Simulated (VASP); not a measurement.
Wanted: the native input for a VASP 6.6.1 run.

| Property | Result |
| --- | --- |
| Task | single point |
| Functional | PBE |
| Potentials or basis | VASP PAW PBE potentials, release 64 (Cu) |
| Cutoff | 520 eV |
| k mesh | 14 × 14 × 1 |
| Occupations | fermi-dirac, width 0.1 eV |
| Spin | no spin polarisation |
| Dipole correction | yes |
| k mesh for the DOS | 21 × 21 × 1 |
| Occupations for the DOS | tetrahedron |
| Further INCAR settings | ALGO = Normal; EDIFF = 1e-07 |

Cu, a slab with vacuum:

```
Cu
1.0
     2.56651    0.00000    0.00000
     0.00000    2.56651    0.00000
     0.00000    0.00000   21.44440
Cu
4
Cartesian
  0.6416 0.6416 8.0000
  1.9249 1.9249 9.8148
  0.6416 0.6416 11.6296
  1.9249 1.9249 13.4444
```

One way to write it, as run:

POSCAR

```
Cu
1.0
    2.5665139637      0.0000000000      0.0000000000
    0.0000000000      2.5665139637      0.0000000000
    0.0000000000      0.0000000000     21.4444000000
Cu
4
Direct
    0.2500000000      0.2500000000      0.3730578080
    0.7500000000      0.7500000000      0.4576859357
    0.2500000000      0.2500000000      0.5423140638
    0.7500000000      0.7500000000      0.6269421920
```

INCAR.step1

```
PREC     = Accurate       # precision mode
ENCUT    = 520            # plane-wave cutoff, eV
EDIFF    = 1E-7           # SCF threshold, eV
ISMEAR   = -1             # smearing method
SIGMA    = 0.1            # smearing width, eV
LREAL    = F              # projectors in reciprocal space
LASPH    = T              # aspherical terms in the spheres
NELM     = 60             # most SCF steps
ALGO     = Normal         # electronic algorithm
ISIF     = 2              # what is computed and relaxed
LWAVE    = F              # write WAVECAR
LCHARG   = T              # write CHGCAR
LMAXMIX  = 4              # l up to which the mixer works
LDIPOL   = T            
IDIPOL   = 3            
DIPOL    = 0.5 0.5 0.500
GGA      = PE             # functional
NBANDS   = 30             # bands
```

KPOINTS.step1

```
Automatic mesh
0
Gamma
  14 14 1
```

INCAR.step2

```
PREC     = Accurate       # precision mode
ENCUT    = 520            # plane-wave cutoff, eV
EDIFF    = 1E-7           # SCF threshold, eV
ISMEAR   = -5             # smearing method
SIGMA    = 0.1            # smearing width, eV
LREAL    = F              # projectors in reciprocal space
LASPH    = T              # aspherical terms in the spheres
NELM     = 60             # most SCF steps
ALGO     = Normal         # electronic algorithm
ISIF     = 2              # what is computed and relaxed
LWAVE    = F              # write WAVECAR
LCHARG   = F              # write CHGCAR
LMAXMIX  = 4              # l up to which the mixer works
LDIPOL   = T            
IDIPOL   = 3            
DIPOL    = 0.5 0.5 0.500
GGA      = PE             # functional
LORBIT   = 11             # projections on sites
NEDOS    = 1001           # points of the DOS
ICHARG   = 11             # starting density
```

KPOINTS.step2

```
Automatic mesh
0
Gamma
  21 21 1
```

Potentials or basis: VASP PAW PBE potentials, release 64 (Cu).

Run with:

```bash
$ cat potpaw_PBE.64/Cu/POTCAR > POTCAR
$ cp INCAR.step1 INCAR
$ cp KPOINTS.step1 KPOINTS
$ mpirun -np 1 vasp_std > vasp.out
$ cp INCAR.step2 INCAR
$ cp KPOINTS.step2 KPOINTS
$ mpirun -np 1 vasp_std > vasp.out
```

It gave:

The valence electrons inside the program's atomic spheres are Cu 9.90, 9.98 (each value once).

Wall time 3.8 min on 1 thread of Intel(R) Xeon(R) Platinum 8488C (Sapphire Rapids), with other jobs on the host, peak memory 0.35 GiB.
